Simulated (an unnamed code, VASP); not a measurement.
**Two plane-wave programs on NaYGaC6N6**

Contents of INCAR:

```
PREC = Accurate ; ENCUT = 600
EDIFF = 1E-6 ; ISMEAR = 0
SIGMA = 0.1 ; LREAL = Auto
LASPH = True ; NELM = 60
ALGO = Normal ; ISIF = 3
LWAVE = False ; LCHARG = False
GGA = PE ; IBRION = 2
NSW = 100 ; EDIFFG = -0.01
```

File KPOINTS:

```
Automatic mesh
0
Gamma
  6 6 6
```

File POSCAR:

```
NaYGaC6N6
1.0
    0.0000000000      5.6588223362      5.6588223362
    5.6588223362      0.0000000000      5.6588223362
    5.6588223362      5.6588223362      0.0000000000
Na Y Ga C N
1 1 1 6 6
Direct
    0.2500000000      0.2500000000      0.2500000000
    0.5000000000      0.5000000000      0.5000000000
    0.0000000000      0.0000000000      0.0000000000
    0.8119384983      0.1880615017      0.1880615017
    0.8119384983      0.1880615017      0.8119384983
    0.8119384983      0.8119384983      0.1880615017
    0.1880615017      0.8119384983      0.8119384983
    0.1880615017      0.8119384983      0.1880615017
    0.1880615017      0.1880615017      0.8119384983
    0.7082939774      0.2917060226      0.2917060226
    0.7082939774      0.2917060226      0.7082939774
    0.7082939774      0.7082939774      0.2917060226
    0.2917060226      0.7082939774      0.7082939774
    0.2917060226      0.7082939774      0.2917060226
    0.2917060226      0.2917060226      0.7082939774
```

Input for the unnamed code:

```yaml
crystal:
  lattice:
    - [0.0, 5.6588223362, 5.6588223362]
    - [5.6588223362, 0.0, 5.6588223362]
    - [5.6588223362, 5.6588223362, 0.0]
  atoms:
    - { symbol: Na, position: [0.25, 0.25, 0.25] }
    - { symbol: "Y", position: [0.5, 0.5, 0.5] }
    - { symbol: Ga, position: [0.0, 0.0, 0.0] }
    - { symbol: C, position: [0.8119384983, 0.1880615017, 0.1880615017] }
    - { symbol: C, position: [0.8119384983, 0.1880615017, 0.8119384983] }
    - { symbol: C, position: [0.8119384983, 0.8119384983, 0.1880615017] }
    - { symbol: C, position: [0.1880615017, 0.8119384983, 0.8119384983] }
    - { symbol: C, position: [0.1880615017, 0.8119384983, 0.1880615017] }
    - { symbol: C, position: [0.1880615017, 0.1880615017, 0.8119384983] }
    - { symbol: "N", position: [0.7082939774, 0.2917060226, 0.2917060226] }
    - { symbol: "N", position: [0.7082939774, 0.2917060226, 0.7082939774] }
    - { symbol: "N", position: [0.7082939774, 0.7082939774, 0.2917060226] }
    - { symbol: "N", position: [0.2917060226, 0.7082939774, 0.7082939774] }
    - { symbol: "N", position: [0.2917060226, 0.7082939774, 0.2917060226] }
    - { symbol: "N", position: [0.2917060226, 0.2917060226, 0.7082939774] }
basis:
  ecutwfc: 420
kpoints:
  mp_grid: { grid: [6, 6, 6] }
hamiltonian:
  xc: pbe
scf:
  occupations: { method: gaussian, width: 0.1 }
output:
  forces: true
  stress: true
  eigenvalues: true
  write_density: true
  write_potential: true
  elf: true
  volumetric_format: npy
relax:
  adjacent_minimum: "off"
  f_tol: 0.01
  max_steps: 80
  cell: { stress_tol: 0.05 }
```

Alike in both runs: task relaxation of cell and atoms; functional PBE; k mesh 6 × 6 × 6; occupations gaussian, width 0.1 eV; no spin polarisation.

|  | VASP | unnamed code |
| --- | --- | --- |
| version | VASP 6.6.1 | unnamed code |
| potentials or method | VASP PAW PBE potentials, release 64 (Na_pv, Y_sv, Ga_d, C, N) | scalar-relativistic, plane waves, PAW |
| plane-wave cutoff (eV) | 600 | 420 |
| valence electrons in the cell | 85 | 87 |

|  | VASP | unnamed code | unnamed code less VASP |
| --- | --- | --- | --- |
| gap on the k mesh at the Fermi level, each at its own relaxed structure (eV) | none | none | - |
| relaxed volume (Å³/atom) | 24.18 | 24.25 | +0.071 |
| relaxed length of the cell vector where the two differ most in proportion (Å) | 8.005 | 8.013 | +0.0078 |

A gap of «none» marks a metal or a gap that the smearing closes. VASP's potentials hold 85 valence electrons a cell and the unnamed code's 87, so a difference there can come from the potentials and not from the codes. The unnamed code's warnings: xc potential rough in thin density.

Noted on VASP's run: the standard files for N, O and F lose accuracy on very short bonds.

How long it took:

- unnamed code: 121 s of wall time on 1 thread of an AMD EPYC 7R13 (Zen 3), started by `dft run input.yaml --threads 1 --pin off --max-ram 2560MiB --backend cpu --events-out ev --progress --plain --runs-dir out`.

Each time is that of a single run on a shared host, so it is rough. The unnamed code's time covers its whole relaxation, of 4 steps. The unnamed code was a development build. These times show the scale of the cost.
